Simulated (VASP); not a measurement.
A run of VASP 6.6.1 is set up as follows.

The input INCAR:

```
PREC = Accurate
ENCUT = 600
EDIFF = 1E-7
ISMEAR = -1
SIGMA = 0.15
LREAL = F
LASPH = T
NELM = 120
ALGO = Normal
ISIF = 3
LWAVE = F
LCHARG = F
GGA = PS
IVDW = 12
IBRION = 2
NSW = 50
EDIFFG = -0.03
GGA_COMPAT = F
NELMIN = 4
```

Contents of KPOINTS:

```
Automatic mesh
0
Gamma
  14 14 14
```

Contents of POSCAR:

```
Cu
1.0
   -1.4427930000      1.4427930000      1.3760810000
    1.4427930000     -1.4427930000      1.3760810000
    1.4427930000      1.4427930000     -1.3760810000
Cu
1
Direct
    0.0000000000      0.0000000000      0.0000000000
```

Potentials or basis: VASP PAW PBE potentials, release 64 (Cu).

Launch:

```console
$ cat potpaw_PBE.64/Cu/POTCAR > POTCAR
$ mpirun -np 1 vasp_std > vasp.out
```

**Question.** Predict the space group after relaxing (to 0.1 Å).

**Answer.** I4/mmm (No. 139).

**Question.** Predict the dispersion energy per atom.

**Answer.** -0.568 eV.

**Question.** Predict the relaxed cell.

**Answer.** a = 2.421 Å, b = 2.421 Å, c = 2.421 Å, α = 108.20°, β = 108.20°, γ = 112.04°.

**Question.** What does it give for the relaxed volume?

**Answer.** 10.90 Å³/atom.

The path:
| step | energy change (eV) | largest force (eV/Å) | pressure (GPa) | volume (Å³) |
| --- | --- | --- | --- | --- |
| 1 | 0.0000 | 0.0000 | -8.11 | 11.46 |
| 2 | -0.0066 | 0.0000 | 7.19 | 10.52 |
| 3 | -0.0148 | 0.0000 | -0.02 | 10.90 |

Caveat: the PAW data sets were made with another functional, which shifts forces and pressure a little.

Cost: the PBEsol+D3(BJ) cell relaxation behind this took 32 s of wall time on one MPI rank of Intel Xeon 8481C. The host was shared with other jobs.
